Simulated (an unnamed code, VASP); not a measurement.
## One calculation of AgI, two programs

```
CELL_PARAMETERS angstrom
0.00000 3.22504 3.22504
3.22504 0.00000 3.22504
3.22504 3.22504 0.00000
ATOMIC_POSITIONS crystal
Ag 0.00000 0.00000 0.00000
I 0.75000 0.75000 0.75000
```

Alike in both runs: functional PBEsol; k mesh 14 × 14 × 14; occupations fermi-dirac, width 0.05 eV; no spin polarisation.

The unnamed code relaxed the structure, and its values are those at the end. VASP's run is a single point on that final structure, the one shown.

```csv
,VASP,unnamed code
version,VASP 6.6.1,unnamed code
potentials or method,"VASP PAW PBE potentials, release 64 (Ag, I)","PAW with the unnamed code's default frozen-core files, scalar-relativistic"
plane-wave cutoff (eV),500,420
valence electrons in the cell,18,36
```

```tsv
	VASP	unnamed code	unnamed code less VASP
pressure (GPa)	0.0	0.0	+0.03
```

VASP's potentials were made for PBE, not for PBEsol. VASP's potentials hold 18 valence electrons a cell and the unnamed code's 36, so a difference there can come from the potentials and not from the codes.

Neither program's run includes spin-orbit coupling.

Time and hardware:

|  | unnamed code | VASP |
| --- | --- | --- |
| wall time | 68 s | not given |
| run on | 1 thread | 1 core |
| processor | Intel Xeon Platinum 8488C (Sapphire Rapids) | Intel Xeon Platinum 8488C (Sapphire Rapids) |
| launch command | `dft run input.yaml --threads 1 --pin off --max-ram 3072MiB --backend cpu --events-out ev --progress --plain --runs-dir out` | `mpirun -np 1 vasp_std > vasp.out` |

Each time is that of a single run on a shared host, so it is rough. The unnamed code's time covers its whole relaxation, of 4 steps. The unnamed code was a development build.
